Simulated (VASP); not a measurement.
Here is a VASP 6.6.1 calculation.

Contents of POSCAR:

```
LaScN2
1.0
    3.5280190742      0.0000000000      0.0000000000
    0.0000000000      3.5280190742      0.0000000000
    0.0000000000      0.0000000000      4.9531177198
Sc N La
1 2 1
Direct
    0.0000000000      0.0000000000      0.0000000000
    0.0000000000      0.0000000000      0.5000000000
    0.5000000000      0.5000000000      0.0000000000
    0.5000000000      0.5000000000      0.5000000000
```

File INCAR.step1:

```
SYSTEM = LaScN2
PREC     = Accurate       ! precision mode
ENCUT    = 520            ! plane-wave cutoff, eV
EDIFF    = 1E-5           ! SCF threshold, eV
ISMEAR   = -1             ! smearing method
SIGMA    = 0.02           ! smearing width, eV
LREAL    = .False.        ! projectors in reciprocal space
LASPH    = .True.         ! aspherical terms in the spheres
NELM     = 60             ! most SCF steps
ALGO     = Normal         ! electronic algorithm
ISIF     = 2              ! what is computed and relaxed
LWAVE    = .True.         ! write WAVECAR
LCHARG   = .False.        ! write CHGCAR
GGA      = PE             ! functional
NBANDS   = 24             ! bands
KPAR     = 4
```

Contents of INCAR.step2:

```
SYSTEM = LaScN2
PREC     = Accurate       ! precision mode
ENCUT    = 520            ! plane-wave cutoff, eV
EDIFF    = 1E-6           ! SCF threshold, eV
ISMEAR   = -1             ! smearing method
SIGMA    = 0.02           ! smearing width, eV
LREAL    = .False.        ! projectors in reciprocal space
LASPH    = .True.         ! aspherical terms in the spheres
NELM     = 60             ! most SCF steps
ALGO     = Normal         ! electronic algorithm
ISIF     = 2              ! what is computed and relaxed
LWAVE    = .False.        ! write WAVECAR
LCHARG   = .False.        ! write CHGCAR
GGA      = PE             ! functional
LHFCALC  = .True.         ! exact exchange
HFSCREEN = 0.2079         ! screening, 1/A
PRECFOCK = Normal       
ISTART   = 1            
NBANDS   = 24             ! bands
KPAR     = 4
```

File KPOINTS:

```
Automatic mesh
0
Gamma
  6 6 4
  0 0 0
```

Potentials or basis: VASP PAW PBE potentials, release 64 (Sc_sv, N, La).

Command:

```console
$ cat potpaw_PBE.64/Sc_sv/POTCAR potpaw_PBE.64/N/POTCAR potpaw_PBE.64/La/POTCAR > POTCAR
$ cp INCAR.step1 INCAR
$ mpirun -np 4 vasp_std > vasp.out
$ cp INCAR.step2 INCAR
$ mpirun -np 4 vasp_std > vasp.out
```

**Question.** What does it give for the pressure?

**Answer.** -0.9 GPa.

**Question.** What does it give for the band gap on the k mesh?

**Answer.** 0.21 eV.

Stress tensor (GPa, compression positive):
```
-0.71  0.00  0.00
 0.00 -0.71  0.00
 0.00  0.00 -1.15
```

Caveat: the PAW data sets were made with another functional, which shifts forces and pressure a little; spin-orbit coupling is left out, which moves the levels of the heavy elements. A k mesh can miss the band edges.

Timing: the HSE06 single point behind this (4 atoms in its input) took 53 min of wall time on 4 MPI ranks of Intel Xeon Platinum 8259CL (Skylake/Cascade Lake). The host was shared with other jobs.
